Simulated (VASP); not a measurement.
A run of VASP 6.6.1:

File INCAR:

```
SYSTEM = Re
ALGO = Fast ; DIPOL = 0.5 0.5 0.500
EDIFF = 1E-6 ; EDIFFG = -0.02
ENCUT = 520 ; GGA = PE
IBRION = 2 ; IDIPOL = 3
ISIF = 2 ; ISMEAR = 0
LASPH = .True. ; LCHARG = .False.
LDIPOL = .True. ; LREAL = .False.
LWAVE = .False. ; NELM = 60
NSW = 80 ; PREC = Accurate
SIGMA = 0.1
```

Contents of KPOINTS:

```
k-points
0
Gamma
  15 15 1
  0 0 0
```

Contents of POSCAR:

```
Re
1.0
    2.7748915462      0.0000000000      0.0000000000
   -1.3874457731      2.4031265718      0.0000000000
    0.0000000000      0.0000000000     28.4523938797
Re
7
Direct
    0.3333333333      0.6666666667      0.2635982066
    0.6666666667      0.3333333333      0.3423988044
    0.3333333333      0.6666666667      0.4211994022
    0.6666666667      0.3333333333      0.5000000000
    0.3333333333      0.6666666667      0.5788005978
    0.6666666667      0.3333333333      0.6576011956
    0.3333333333      0.6666666667      0.7364017934
```

Potentials or basis: VASP PAW PBE potentials, release 64 (Re).

Run with:

```console
$ cat potpaw_PBE.64/Re/POTCAR > POTCAR
$ mpirun -np 1 vasp_std > vasp.out
```

Hardware: 1 thread of AMD EPYC 9755 128-Core Processor, on a shared host.

Q: Estimate the wall time of this run.

A: It took 78 min on 1 thread of AMD EPYC 9755 128-Core Processor (shared host), peak memory 0.43 GiB. Counts: scf iterations 282, k points 27, ion steps 10.
